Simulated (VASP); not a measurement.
The system is Ca2ScC.

```
CELL_PARAMETERS angstrom
7.66668 0.00000 0.00000
0.00000 7.66668 0.00000
0.00000 0.00000 4.12995
ATOMIC_POSITIONS crystal
Ca 0.20458 0.50000 0.50000
Ca 0.50000 0.20458 0.00000
Ca 0.79542 0.50000 0.50000
Ca 0.50000 0.79542 0.00000
Sc 0.00000 0.00000 0.25000
Sc 0.00000 0.00000 0.75000
C 0.50000 0.50000 0.00000
C 0.50000 0.50000 0.50000
```

* Program: VASP 6.6.1
* Task: relaxation of cell and atoms
* Functional: PBE
* Potentials or basis: VASP PAW PBE potentials, release 64 (Ca_sv, Sc_sv, C)
* Cutoff: 600 eV
* k mesh: 2 × 2 × 4
* Occupations: gaussian, width 0.1 eV
* Spin: no spin polarisation

At the start: pressure 0.9 GPa; volume 30.34 Å³/atom.

Q: How do energy, volume and symmetry change on relaxing?

A: Over 7 steps the energy falls by 22.5 meV/atom and the volume is 31.81 Å³/atom (+4.8 %); space group P4_2/mmc (No. 131, to 0.1 Å) before and after.

Step by step:
| step | energy change (eV) | largest force (eV/Å) | pressure (GPa) | volume (Å³) |
| --- | --- | --- | --- | --- |
| 1 | 0.0000 | 0.4412 | 0.90 | 242.75 |
| 2 | -0.1671 | 0.1241 | 0.37 | 248.61 |
| 3 | -0.1741 | 0.0271 | 0.31 | 250.28 |
| 4 | -0.1742 | 0.0351 | 0.31 | 250.13 |
| 5 | -0.1780 | 0.0776 | 0.07 | 252.53 |
| 6 | -0.1786 | 0.1004 | -0.06 | 253.87 |
| 7 | -0.1803 | 0.0322 | -0.01 | 254.45 |

Final structure:
```
CELL_PARAMETERS angstrom
7.65700 0.00000 0.00000
0.00000 7.65700 0.00000
0.00000 0.00000 4.33990
ATOMIC_POSITIONS crystal
Ca 0.20940 0.50000 0.50000
Ca 0.50000 0.20940 0.00000
Ca 0.79060 0.50000 0.50000
Ca 0.50000 0.79060 0.00000
Sc 0.00000 0.00000 0.25000
Sc 0.00000 0.00000 0.75000
C 0.50000 0.50000 0.00000
C 0.50000 0.50000 0.50000
```

Caveat: the k points lie up to 0.41 Å⁻¹ apart in the final cell, too coarse for converged energies and pressures of a metal.

Timing: the PBE cell relaxation behind this (8 atoms in its input) took 6.5 min of wall time on one MPI rank of Intel Xeon 6975P-C (Granite Rapids). Launch command: `mpirun -np 1 vasp_std > vasp.out`. The host was shared with other jobs.
